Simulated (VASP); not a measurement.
Wanted: the native input for a VASP 6.6.1 run.

| Property | Result |
| --- | --- |
| Task | single point |
| Functional | PBE |
| Potentials or basis | VASP PAW PBE potentials, release 64 (Si, B) |
| Cutoff | 500 eV |
| k mesh | 3 × 3 × 3 |
| Occupations | gaussian, width 0.2 eV |
| Spin | no spin polarisation |
| Dipole correction | no |
| Further INCAR settings | ALGO = Normal; EDIFF = 1e-06; NBANDS = 26 |

The structure of Si7B lies in POSCAR:

```
Si7B
1.0
    5.0381360098     -0.0000000025      0.0000000000
   -2.5190680027      4.3631537735      0.0000000000
    0.0000000000      0.0000000000      4.9063186734
Si B
7 1
Direct
    0.4992120257     -0.0015759487      0.5000000000
    1.0015759487      0.5007879743      0.5000000000
    0.4992120257      0.5007879743      0.5000000000
    0.1651329161      0.8348670839      0.0000000000
    0.6697341678      0.8348670839      0.0000000000
    0.1651329161      0.3302658322      0.0000000000
    0.6666666667      0.3333333333      0.0000000000
    0.0000000000      0.0000000000      0.5000000000
```

The cell was built from a structure type or drawn by symmetry, and may not be a known phase.

These files were run (other wordings do the same):

INCAR

```
PREC = Accurate ; ENCUT = 500
EDIFF = 1E-6 ; ISMEAR = 0
SIGMA = 0.2 ; LREAL = F
LASPH = T ; NELM = 120
ALGO = Normal ; ISIF = 2
LWAVE = F ; LCHARG = F
GGA = PE ; NBANDS = 26
GGA_COMPAT = F
```

KPOINTS

```
regular mesh
0
Gamma
  3 3 3
```

Potentials or basis: VASP PAW PBE potentials, release 64 (Si, B).

The run is started by

```sh
$ cat potpaw_PBE.64/Si/POTCAR potpaw_PBE.64/B/POTCAR > POTCAR
$ mpirun -np 1 vasp_std > vasp.out
```

It gave:

```json
{
  "Pressure": "-0.1 GPa",
  "Largest force": "0.032 eV/Å",
  "Band gap on the k mesh": "zero (an odd number of electrons rules out a gap without spin polarisation)"
}
```

Caveat: the k points lie up to 0.48 Å⁻¹ apart, too coarse for converged energies and pressures of a metal.

Wall time 14 s on 1 thread of Intel(R) Xeon(R) Platinum 8488C (Sapphire Rapids), with other jobs on the host, peak memory 0.22 GiB.
